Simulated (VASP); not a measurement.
A run of VASP 6.6.1:

The input INCAR:

```
PREC     = Accurate       # precision mode
ENCUT    = 520            # plane-wave cutoff, eV
EDIFF    = 1E-7           # SCF threshold, eV
ISMEAR   = 0              # smearing method
SIGMA    = 0.05           # smearing width, eV
LREAL    = Auto         
LASPH    = True           # aspherical terms in the spheres
NELM     = 100            # most SCF steps
ALGO     = Normal         # electronic algorithm
ISIF     = 2              # what is computed and relaxed
LWAVE    = False          # write WAVECAR
LCHARG   = True           # write CHGCAR
LELF     = True           # ELF
LVHAR    = True         
NELECT   = 88.0         
NBANDS   = 59             # bands
```

KPOINTS

```
regular mesh
0
Gamma
  4 4 2
```

POSCAR

```
Si6O11
1.0
   -2.4333868794      4.2147497096      0.0000000000
    0.0000000000      0.0000000000      5.3651521237
    7.3001606382      4.2147497096      0.0000000000
Si O
6 11
Direct
    0.7676536602      0.3333333333      0.2323463398
    0.2676536602      0.3333333333      0.7323463398
    0.4646926795      0.6666666667      0.0000000000
    0.9646926795      0.6666666667      0.5000000000
    0.2676536602      0.0000000000      0.2676536602
    0.7676536602      0.0000000000      0.7676536602
    0.0706884960      0.2213245393      0.2055640003
    0.5706884960      0.2213245393      0.7055640003
    0.7730017524      0.5546578727      0.3618737519
    0.2730017524      0.5546578727      0.8618737519
    0.6563097516      0.8879912060      0.9325622479
    0.1936881764      0.8036751690      0.2054615994
    0.7730017524      0.7786754607      0.6381262481
    0.6563097516      0.4453421273      0.0674377521
    0.1563097516      0.4453421273      0.5674377521
    0.5706884960      0.1120087940      0.2944359997
    0.0706884960      0.1120087940      0.7944359997
```

Potentials or basis: VASP PAW LDA potentials, release 64 (Si, O).

Run with:

```sh
$ cat potpaw_LDA.64/Si/POTCAR potpaw_LDA.64/O/POTCAR > POTCAR
$ mpirun -np 1 vasp_std > vasp.out
```

Hardware: 1 thread of Oxide Virtual Turin-like Processor (shared host).

Task: Estimate the wall time of this run.

Result: It took 2.8 min on 1 thread of Oxide Virtual Turin-like Processor (shared host), peak memory 0.28 GiB. Counts: scf iterations 17, k points 20.
